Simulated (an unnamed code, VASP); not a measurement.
**Mo in VASP and in the unnamed code**

```
Mo
1.0
     2.87229    0.00000    0.00000
    -1.43614    2.48747    0.00000
     0.00000    0.00000    2.61906
Mo
1
Direct
  0.00000 0.00000 0.50000
```

Change from the starting cell: strain +0.050 along x and y, +0.025 along z, atoms carried along.

Alike in both runs: task single point; functional PBEsol; k mesh 18 × 18 × 18; occupations gaussian, width 0.15 eV; no spin polarisation.

|  | VASP | unnamed code |
| --- | --- | --- |
| version | VASP 6.6.1 | unnamed code |
| potentials or method | VASP PAW PBE potentials, release 64 (Mo_sv) | scalar-relativistic, plane waves, PAW |
| plane-wave cutoff (eV) | 520 | 420 |
| valence electrons in the cell | 14 | 14 |

|  | VASP | unnamed code | unnamed code less VASP |
| --- | --- | --- | --- |
| gap on the k mesh at the Fermi level (eV) | none | none | - |
| pressure (GPa) | -23.4 | -23.7 | -0.28 |
| traceless stress, the component that is largest in VASP (GPa) | -0.43 | -0.51 | -0.090 |

VASP's potentials were made for PBE, not for PBEsol. A gap of «none» marks a metal or a gap that the smearing closes.

Run times:

- unnamed code: 6.5 s of wall time on 1 thread of an Arm Neoverse V1, started by `dft run input.yaml --threads 1 --pin off --max-ram 2560MiB --backend cpu --events-out ev --progress --plain --runs-dir out`.

Each time is that of a single run on a shared host, so it is rough. A run may also have computed things that aren't shown. The unnamed code was a development build. These times show the scale of the cost.
